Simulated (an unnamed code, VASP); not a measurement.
Two plane-wave programs on SnH2Br2

```xyz
5
Lattice="4.3874 0.0000 0.0000 -2.1937 3.7996 0.0000 0.0000 0.0000 9.7567" Properties=species:S:1:pos:R:3 pbc="T T T"
Sn    0.0000    0.0000    0.0000
H     0.0000    0.0000    4.5031
H     0.0000    0.0000    5.2536
Br    0.0000    2.5331    1.6638
Br    2.1937    1.2665    8.0929
```

Alike in both runs: task single point; functional HSE06; k mesh 6 × 6 × 2; occupations gaussian, width 0.02 eV; no spin polarisation.

```csv
,VASP,unnamed code
version,VASP 6.6.1,unnamed code
potentials or method,"VASP PAW PBE potentials, release 64 (Sn_d, H, Br)","scalar-relativistic, plane waves, PAW"
plane-wave cutoff (eV),520,420
valence electrons in the cell,30,30
```

The unnamed code gave:

* gap on the k mesh at the Fermi level (eV): 2.91
* least direct gap on the mesh (eV): 3.42
* pressure (GPa): -0.4
* traceless stress, the component that is largest in VASP (GPa): -0.12
* rms of the force components (eV/Å): 0.088

Q: Estimate VASP's values.

A: gap on the k mesh at the Fermi level (eV): 2.91; least direct gap on the mesh (eV): 3.42; pressure (GPa): -0.5; traceless stress, the component that is largest in VASP (GPa): -0.13; rms of the force components (eV/Å): 0.088.

Atom by atom the forces differ by 0.001 eV/Å (rms over components). The unnamed code's warnings: stress exchange threshold loose, stress scf threshold loose.

Time and hardware:

- unnamed code: 17 min of wall time on 1 thread of an Arm Neoverse V1, started by `dft run input.yaml --threads 1 --pin off --max-ram 2560MiB --backend cpu --events-out ev --progress --plain --runs-dir out`.

Each run was timed once on a host shared with other jobs, which can slow it. A run may also have computed things that aren't shown. The unnamed code was a development build. These times show the scale of the cost.
